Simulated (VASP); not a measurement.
Crystal: ZnCu2SnSe4.

```
Sn Se Zn Cu
1.0
    -2.84410    2.84410    5.66890
     2.84410   -2.84410    5.66890
     2.84410    2.84410   -5.66890
Sn Se Zn Cu
1 4 1 2
Direct
  0.50000 0.50000 0.00000
  0.88730 0.36990 0.00000
  0.11270 0.11270 0.48260
  0.36990 0.88730 0.00000
  0.63010 0.63010 0.51740
  0.00000 0.00000 0.00000
  0.25000 0.75000 0.50000
  0.75000 0.25000 0.50000
```

| Item | Value |
| --- | --- |
| Program | VASP 6.6.1 |
| Task | relaxation of cell and atoms |
| Functional | PBEsol |
| Potentials or basis | VASP PAW PBE potentials, release 64 (Sn_d, Se, Zn, Cu) |
| Cutoff | 600 eV |
| k mesh | 7 × 7 × 7 |
| Occupations | fermi-dirac, width 0.05 eV |
| Spin | no spin polarisation |

At the start: pressure -0.0 GPa; volume 22.93 Å³/atom.

Problem. Where does the relaxation end?

Solution. Over 10 steps the energy falls by 18.0 meV/atom and the volume is 22.71 Å³/atom (-1.0 %); space group I-42m (No. 121, to 0.1 Å) before and after.

The path:
```csv
step,energy change (eV),largest force (eV/Å),pressure (GPa),volume (Å³)
1,0.0000,0.8393,-0.03,183.42
2,-0.1045,0.4269,-0.31,183.32
3,-0.1412,0.0065,-0.48,183.21
4,-0.1430,0.0130,0.29,181.02
5,-0.1436,0.0064,0.05,181.74
6,-0.1436,0.0061,0.01,181.82
7,-0.1438,0.0030,-0.01,181.83
8,-0.1440,0.0109,-0.01,181.84
9,-0.1440,0.0128,-0.03,181.85
10,-0.1440,0.0050,0.05,181.66
```

Final structure:
```yaml
crystal:
  lattice:
    - [-2.83287, 2.83287, 5.65915]
    - [2.83287, -2.83287, 5.65915]
    - [2.83287, 2.83287, -5.65915]
  atoms:
    - { symbol: Sn, position: [0.50000, 0.50000, 0.00000] }
    - { symbol: Se, position: [0.89632, 0.37564, 0.00000] }
    - { symbol: Se, position: [0.10368, 0.10368, 0.47932] }
    - { symbol: Se, position: [0.37564, 0.89632, 0.00000] }
    - { symbol: Se, position: [0.62436, 0.62436, 0.52068] }
    - { symbol: Zn, position: [0.00000, 0.00000, 0.00000] }
    - { symbol: Cu, position: [0.25000, 0.75000, 0.50000] }
    - { symbol: Cu, position: [0.75000, 0.25000, 0.50000] }
```

Caveat: the PAW data sets were made with another functional, which shifts forces and pressure a little.

Run time: the PBEsol cell relaxation behind this (8 atoms in its input) took 98 min on one MPI rank of Intel Xeon 8259CL. Launch command: `mpirun -np 1 vasp_std > vasp.out`. The host was shared with other jobs, which can slow a run.
